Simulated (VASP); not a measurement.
# Mg (P6_3/mmc) in VASP: a series of runs

The runs below take Mg through relaxation of shape and atoms at fixed volume, single point, with PBE+D3(BJ).

Program: VASP 6.6.1. These are calculated values, not measurements. Logs are shortened: lines on timing, memory, paths and dates and some standing lists are left out, and cuts for length are marked.

**1. The cell of the first run**

Symmetry: P6_3/mmc, No. 194, hexagonal system. The conventional cell has a = 3.182 Å, b = 3.182 Å, c = 5.099 Å, α = 90.00°, β = 90.00°, γ = 120.00°. Within 4.1 Å of Mg (site symmetry -6m2) lie 12 Mg at 3.14 to 3.18 Å.

**2. Relaxation of shape and atoms at fixed volume, PBE+D3(BJ) (22.35 Å³/atom)**

INCAR

```
ALGO = Normal
EDIFF = 1E-7
EDIFFG = -0.01
ENCUT = 600
GGA = PE
GGA_COMPAT = False
IBRION = 2
ISIF = 4
ISMEAR = 0
IVDW = 12
LASPH = True
LCHARG = False
LREAL = False
LWAVE = False
NELM = 120
NELMIN = 4
NSW = 50
PREC = Accurate
SIGMA = 0.1
```

KPOINTS

```
k-points
0
Gamma
  15 15 8
```

POSCAR

```
Mg
1.0
    3.1819509203      0.0000000000      0.0000000000
   -1.5909754601      2.7556503305      0.0000000000
    0.0000000000      0.0000000000      5.0986870291
Mg
2
Direct
    0.3333333333      0.6666666667      0.2500000000
    0.6666666667      0.3333333333      0.7500000000
```

Potentials or basis: VASP PAW PBE potentials, release 64 (Mg).

Launch:

```bash
> cat potpaw_PBE.64/Mg/POTCAR > POTCAR
> mpirun -np 1 vasp_std > vasp.out
```

OUTCAR:

```text
EDIFF = 1E-7
   EDIFFG = -0.01
   ENCUT = 600
   GGA = PE
   IBRION = 2
   ISIF = 4
   ISMEAR = 0
   IVDW = 12
   LASPH = True
   LREAL = False
   NELM = 120
   NELMIN = 4
   NSW = 50
   PREC = Accurate
 IVDW          = 12

 ion  position               nearest neighbor table
   1  0.333  0.667  0.250-   2 3.14   2 3.14   2 3.14   2 3.14   2 3.14   2 3.14
   2  0.667  0.333  0.750-   1 3.14   1 3.14   1 3.14   1 3.14   1 3.14   1 3.14

  LATTYP: Found a hexagonal cell.
 ALAT       =     3.1819509203
 C/A-ratio  =     1.6023776472

  Lattice vectors:

 A1 = (   3.1819509203,   0.0000000000,   0.0000000000)
 A2 = (  -1.5909754601,   2.7556503305,   0.0000000000)
 A3 = (   0.0000000000,   0.0000000000,   5.0986870291)

Analysis of symmetry for initial positions (statically):
=====================================================================
 Subroutine PRICEL returns:
 Original cell was already a primitive cell.

 Routine SETGRP: Setting up the symmetry group for a
 hexagonal supercell.

 Subroutine GETGRP returns: Found 24 space group operations
 (whereof 12 operations were pure point group operations)
 out of a pool of 24 trial point group operations.

The static configuration has the point symmetry D_3d.
 The point group associated with its full space group is D_6h.

Analysis of symmetry for dynamics (positions and initial velocities):
=====================================================================
 Subroutine PRICEL returns:
 Original cell was already a primitive cell.

 Routine SETGRP: Setting up the symmetry group for a
 hexagonal supercell.

 Subroutine GETGRP returns: Found 24 space group operations
 (whereof 12 operations were pure point group operations)
 out of a pool of 24 trial point group operations.

The dynamic configuration has the point symmetry D_3d.
 The point group associated with its full space group is D_6h.

 Subroutine INISYM returns: Found 24 space group operations
 (whereof 12 operations are pure point group operations),
 and found     1 'primitive' translations

----------------------------------------------------------------------------------------

                                     Primitive cell

  volume of cell :      44.7070

  direct lattice vectors                    reciprocal lattice vectors
     3.181950920  0.000000000  0.000000000     0.314272604  0.181445372  0.000000000
    -1.590975460  2.755650330  0.000000000     0.000000000  0.362890744  0.000000000
     0.000000000  0.000000000  5.098687029     0.000000000  0.000000000  0.196128924

  length of vectors
     3.181950920  3.181950920  5.098687029     0.362890744  0.362890744  0.196128924

  position of ions in fractional coordinates (direct lattice)
     0.333333333  0.666666667  0.250000000
     0.666666667  0.333333333  0.750000000

  ion indices of the primitive-cell ions
   primitive index   ion index
                 1           1
                 2           2

----------------------------------------------------------------------------------------

 KPOINTS: k-points

Automatic generation of k-mesh.
 Grid dimensions read from file:
 generate k-points for:   15   15    8

 Generating k-lattice:

  Cartesian coordinates                     Fractional coordinates (reciprocal lattice)
     0.020951507  0.012096358  0.000000000     0.066666667 -0.000000000  0.000000000
     0.000000000  0.024192716  0.000000000     0.000000000  0.066666667  0.000000000
     0.000000000  0.000000000  0.024516115     0.000000000  0.000000000  0.125000000

  Length of vectors
     0.024192716  0.024192716  0.024516115

  Shift w.r.t. Gamma in fractional coordinates (k-lattice)
     0.000000000  0.000000000  0.000000000

 Subroutine IBZKPT returns following result:
 ===========================================

 Found    135 irreducible k-points:

 Following reciprocal coordinates:
            Coordinates               Weight
  0.000000  0.000000  0.000000      1.000000
  0.066667  0.000000  0.000000      6.000000
  0.133333 -0.000000  0.000000      6.000000
  0.200000  0.000000  0.000000      6.000000
  0.266667 -0.000000  0.000000      6.000000
  0.333333  0.000000  0.000000      6.000000
[... 16 lines left out ...]
  0.333333  0.200000  0.000000     12.000000
  0.400000  0.200000  0.000000      6.000000
 [... further k-points ...]
   k-points           NKPTS =    135   k-points in BZ     NKDIM =    135   number of bands    NBANDS=      6
   number of dos      NEDOS =    301   number of ions     NIONS =      2
   total plane-waves  NPLWV =  32928
   dimension x,y,z NGX =    28 NGY =   28 NGZ =   42
   dimension x,y,z NGXF=    56 NGYF=   56 NGZF=   84
   ions per type =               2
   NGX,Y,Z   is equivalent  to a cutoff of  14.63, 14.63, 13.69 a.u.
   NGXF,Y,Z  is equivalent  to a cutoff of  29.26, 29.26, 27.39 a.u.
 SYSTEM =  unknown system
   PREC   = accura    normal or accurate (medium, high low for compatibility)
   ISTART =      0    job   : 0-new  1-cont  2-samecut
   ICHARG =      2    charge: 1-file 2-atom 10-const
   ISPIN  =      1    spin polarized calculation?
   LNONCOLLINEAR =      F non collinear calculations
   LSORBIT =      F    spin-orbit coupling
   LASPH  =      T    aspherical Exc in radial PAW
   ENCUT  =  600.0 eV  44.10 Ry    6.64 a.u.   6.36  6.36 10.18*2*pi/ulx,y,z
   NELM   =    120;   NELMIN=  4; NELMDL= -5     # of ELM steps
   EDIFF  = 0.1E-06   stopping-criterion for ELM
   LREAL  =      F    real-space projection
   EDIFFG = -.1E-01   stopping-criterion for IOM
   NSW    =     50    number of steps for IOM
   IBRION =      2    ionic relax: 0-MD 1-quasi-New 2-CG
   NFREE  =      1    steps in history (QN), initial steepest desc. (CG)
   ISIF   =      4    stress and relaxation
   ISYM   =      2    0-nonsym 1-usesym 2-fastsym
   POTIM  = 0.5000    time-step for ionic-motion
   TEBEG  =    0.0;   TEEND  =   0.0 temperature during run
   PSTRESS=    0.0 pullay stress
   NELECT =       4.0000    total number of electrons
   NUPDOWN=      -1.0000    fix difference up-down
   EMIN   =  10.00;   EMAX   =-10.00  energy-range for DOS
   EFERMI =   0.00;   METHOD = LEGACY
   ISMEAR =     0;   SIGMA  =   0.10  broadening in eV -4-tet -1-fermi 0-gaus
   EFERMI_NEDOS =   21; number of points for ismear=-14 and -15
   IALGO  =     38    algorithm
   IMIX   =      4    mixing-type and parameters
     AMIX     =   0.40;   BMIX     =  1.00
     AMIX_MAG =   1.60;   BMIX_MAG =  1.00
  volume/ion in A,a.u.               =      22.35       150.85
  Fermi-wavevector in a.u.,A,eV,Ry     =   0.732211  1.383678  7.294529  0.536133
  Thomas-Fermi vector in A             =   1.824618
   LORBIT       =      0    0 simple, 1 ext, 2 COOP (PROOUT), +10 PAW based schemes
   GGA     = PE    functional components
   LHFCALC =     F    Hartree Fock is set to
   AEXX    =    0.0000 exact exchange contribution
   IVDW    =    12    specifies the selected vdW correction
   LEPSILON=     F    determine dielectric tensor
   LRPA    =     F    only Hartree local field effects (RPA)
 conjugate gradient relaxation of ions
 non-spin polarized calculation
 Gauss-broadening in eV      SIGMA  =   0.10
  energy-cutoff  :      600.00
  volume of cell :       44.71
 maximum number of plane-waves:      1514
 NGX is ok and might be reduce to    28

 number of electron       4.0000000 magnetization

 Free energy of the ion-electron system (eV)
  ---------------------------------------------------
  ext. energy  EPLUGINS =         0.00000000
  ---------------------------------------------------
  free energy    TOTEN  =        -3.01250359 eV

  energy without entropy =       -3.00779080  energy(sigma->0) =       -3.01014719

 E-fermi :   2.7714     XC(G=0):  -8.5737

 val. band max:        2.7478446496   @ k =   0.3333   0.1333   0.1250
 cond. band min:       2.7802006158   @ k =   0.2667   0.2667   0.2500
 fundamental gap:      0.0323559663
 Fermi energy:         2.7714121298

 k-point     1 :       0.0000    0.0000    0.0000
  band No.  band energies     occupation
      1      -4.2733      2.00000
      2       1.1162      2.00000
      3       1.6572      2.00000
      4      13.7277      0.00000
      5      13.7278      0.00000
      6      13.8648      0.00000

 k-point     2 :       0.0667    0.0000    0.0000
  band No.  band energies     occupation
      1      -4.1850      2.00000
      2       1.1966      2.00000
      3       1.7427      2.00000
      4      11.9690      0.00000
      5      12.7658      0.00000
      6      13.5883      0.00000

 k-point     3 :       0.1333   -0.0000    0.0000
  band No.  band energies     occupation
      1      -3.9206      2.00000
      2       1.4377      2.00000
      3       1.9970      2.00000
      4       9.9111      0.00000
      5      11.8824      0.00000
      6      12.6336      0.00000

 k-point     4 :       0.2000    0.0000    0.0000
  band No.  band energies     occupation
      1      -3.4815      2.00000
      2       1.8398      2.00000
      3       2.4116      2.00000
      4       7.9437      0.00000
      5      11.1460      0.00000
      6      11.6232      0.00000

 k-point     5 :       0.2667   -0.0000    0.0000
  band No.  band energies     occupation
      1      -2.8703      2.00000
      2       2.4033      2.00000
      3       2.9584      0.00817
      4       6.1338      0.00000
      5      10.5577      0.00000
      6      10.5644      0.00000

 k-point     6 :       0.3333    0.0000    0.0000
  band No.  band energies     occupation
      1      -2.0903      2.00000
      2       3.1286      0.00000
      3       3.4147      0.00000
      4       4.7096      0.00000
      5       9.2205      0.00000
      6       9.4104      0.00000

 k-point     7 :       0.4000   -0.0000    0.0000
  band No.  band energies     occupation
      1      -1.1463      2.00000
      2       2.5426      1.99879
      3       4.0151      0.00000
      4       4.9034      0.00000
      5       7.6816      0.00000
      6       8.1931      0.00000

 k-point     8 :       0.4667    0.0000    0.0000
  band No.  band energies     occupation
      1      -0.0449      2.00000
      2       1.2012      2.00000
      3       5.0529      0.00000
      4       5.8329      0.00000
      5       6.3167      0.00000
      6       7.0082      0.00000
[... 91 lines left out ...]
 k-point    19 :       0.3333    0.1333    0.0000
  band No.  band energies     occupation
      1      -0.8906      2.00000
      2       2.7848      0.85018
      3       4.2570      0.00000
      4       5.0086      0.00000
      5       6.7172      0.00000
      6       7.9195      0.00000

 k-point    20 :       0.4000    0.1333    0.0000
  band No.  band energies     occupation
      1       0.2074      2.00000
      2       1.4494      2.00000
      3       5.2935      0.00000
      4       5.6763      0.00000
      5       6.4950      0.00000
      6       6.5593      0.00000

 k-point    21 :       0.2000    0.2000    0.0000
  band No.  band energies     occupation
      1      -1.9179      2.00000
      2       3.2899      0.00000
      3       3.7050      0.00000
      4       5.5376      0.00000
      5       6.1771      0.00000
      6      10.3032      0.00000

 k-point    22 :       0.2667    0.2000    0.0000
  band No.  band energies     occupation
      1      -1.0609      2.00000
      2       3.6720      0.00000
      3       4.0961      0.00000
      4       4.6469      0.00000
      5       5.8591      0.00000
      6       8.9320      0.00000

 k-point    23 :       0.3333    0.2000    0.0000
  band No.  band energies     occupation
      1      -0.0441      2.00000
      2       2.4187      2.00000
      3       4.6601      0.00000
      4       5.0605      0.00000
      5       6.2442      0.00000
      6       7.5104      0.00000

 k-point    24 :       0.4000    0.2000    0.0000
  band No.  band energies     occupation
      1       1.1084      2.00000
      2       1.1385      2.00000
      3       4.6572      0.00000
      4       6.0252      0.00000
      5       6.3881      0.00000
      6       6.7110      0.00000

 [... further k-points ...]

------------------------ aborting loop because EDIFF is reached ----------------------------------------

 Edisp (eV)   -0.58222

 E8    (eV) :    -0.2552

  FORCE on cell =-STRESS in cart. coord.  units (eV):
  Direction    XX          YY          ZZ          XY          YZ          ZX
  --------------------------------------------------------------------------------------
  -------------------------------------------------------------------------------------
  Total      -0.34212    -0.34212    -0.34951    -0.00000     0.00000     0.00000
  in kB     -12.26069   -12.26069   -12.52545    -0.00000     0.00000     0.00000
  external pressure =      -12.35 kB  Pullay stress =        0.00 kB

 VOLUME and BASIS-vectors are now :
 -----------------------------------------------------------------------------
  energy-cutoff  :      600.00
  volume of cell :       44.71
      direct lattice vectors                 reciprocal lattice vectors
     3.181950920  0.000000000  0.000000000     0.314272604  0.181445372  0.000000000
    -1.590975460  2.755650330  0.000000000     0.000000000  0.362890744  0.000000000
     0.000000000  0.000000000  5.098687029     0.000000000  0.000000000  0.196128924

 POSITION                                       TOTAL-FORCE (eV/Angst)
 -----------------------------------------------------------------------------------
     -0.00000      1.83710      1.27467         0.000000      0.000000      0.000000
      1.59098      0.91855      3.82402        -0.000000     -0.000000      0.000000
 -----------------------------------------------------------------------------------
    total drift:                               -0.000000      0.000000     -0.000000

  FREE ENERGIE OF THE ION-ELECTRON SYSTEM (eV)
  ---------------------------------------------------
  free  energy   TOTEN  =        -3.5947255163 eV

  energy  without entropy=       -3.5900127242  energy(sigma->0) =       -3.59236912

 reached required accuracy - stopping structural energy minimisation
```

It took 53 s on 1 thread of Intel Xeon 8481C, shared host; peak memory 0.21 GiB.

What came out:

```
Free energy                : -3.5947 eV
Pressure after relaxing    : -1.2 GPa
Band gap on the k mesh     : zero (bands 2 and 3 overlap by 2.01 eV)
Dispersion energy per atom : -0.291 eV
```

Final structure:
```
Mg
1.0
     3.18195    0.00000    0.00000
    -1.59098    2.75565    0.00000
     0.00000    0.00000    5.09869
Mg
2
Direct
  0.33333 0.66667 0.25000
  0.66667 0.33333 0.75000
```

**3. Single point, PBE+D3(BJ) (22.35 Å³/atom)**

INCAR

```
ALGO = Normal ; EDIFF = 1E-6
ENCUT = 600 ; GGA = PE
GGA_COMPAT = False ; ISIF = 2
ISMEAR = 0 ; IVDW = 12
LASPH = True ; LCHARG = False
LREAL = False ; LWAVE = False
NBANDS = 9 ; NELM = 120
PREC = Accurate ; SIGMA = 0.1
```

KPOINTS is that of step 2.

POSCAR

```
Mg
1.0
    3.1819509203      0.0000000000      0.0000000000
   -1.5909754601      2.7556503306      0.0000000000
    0.0000000000      0.0000000000      5.0986870291
Mg
2
Direct
    0.3333333333      0.6666666667      0.2500000000
    0.6666666667      0.3333333333      0.7500000000
```

Potentials or basis: VASP PAW PBE potentials, release 64 (Mg).

Launch:

```bash
> cat potpaw_PBE.64/Mg/POTCAR > POTCAR
> mpirun -np 1 vasp_std > vasp.out
```

OUTCAR:

```text
EDIFF = 1E-6
   ENCUT = 600
   GGA = PE
   ISIF = 2
   ISMEAR = 0
   IVDW = 12
   LASPH = True
   LREAL = False
   NELM = 120
   PREC = Accurate
 IVDW          = 12

 ion  position               nearest neighbor table
   1  0.333  0.667  0.250-   2 3.14   2 3.14   2 3.14   2 3.14   2 3.14   2 3.14
   2  0.667  0.333  0.750-   1 3.14   1 3.14   1 3.14   1 3.14   1 3.14   1 3.14

  LATTYP: Found a hexagonal cell.
 ALAT       =     3.1819509203
[... 481 lines left out ...]

------------------------ aborting loop because EDIFF is reached ----------------------------------------

 Edisp (eV)   -0.58222

 E8    (eV) :    -0.2552

  FORCE on cell =-STRESS in cart. coord.  units (eV):
  Direction    XX          YY          ZZ          XY          YZ          ZX
  --------------------------------------------------------------------------------------
  -------------------------------------------------------------------------------------
  Total      -0.34219    -0.34219    -0.34958    -0.00000     0.00000    -0.00000
  in kB     -12.26332   -12.26332   -12.52806    -0.00000     0.00000    -0.00000
  external pressure =      -12.35 kB  Pullay stress =        0.00 kB

 VOLUME and BASIS-vectors are now :
 -----------------------------------------------------------------------------
  energy-cutoff  :      600.00
  volume of cell :       44.71
      direct lattice vectors                 reciprocal lattice vectors
     3.181950920  0.000000000  0.000000000     0.314272604  0.181445372  0.000000000
    -1.590975460  2.755650331  0.000000000     0.000000000  0.362890744  0.000000000
     0.000000000  0.000000000  5.098687029     0.000000000  0.000000000  0.196128924

 POSITION                                       TOTAL-FORCE (eV/Angst)
 -----------------------------------------------------------------------------------
     -0.00000      1.83710      1.27467        -0.000000      0.000000      0.000000
      1.59098      0.91855      3.82402         0.000000     -0.000000      0.000000
 -----------------------------------------------------------------------------------
    total drift:                                0.000000     -0.000000      0.000000

  FREE ENERGIE OF THE ION-ELECTRON SYSTEM (eV)
  ---------------------------------------------------
  free  energy   TOTEN  =        -3.5947255416 eV

  energy  without entropy=       -3.5900127779  energy(sigma->0) =       -3.59236916
```

Run time: 33 s. Hardware: 1 thread of Intel Xeon 8481C, shared host; peak memory 0.22 GiB.

Results:

* Free energy: -3.5947 eV
* Pressure: -1.2 GPa
* Band gap on the k mesh: zero (bands 2 and 3 overlap by 2.01 eV)
* Dispersion energy per atom: -0.291 eV

The gap in the log of VASP goes by the Fermi energy; the results here count the filled bands.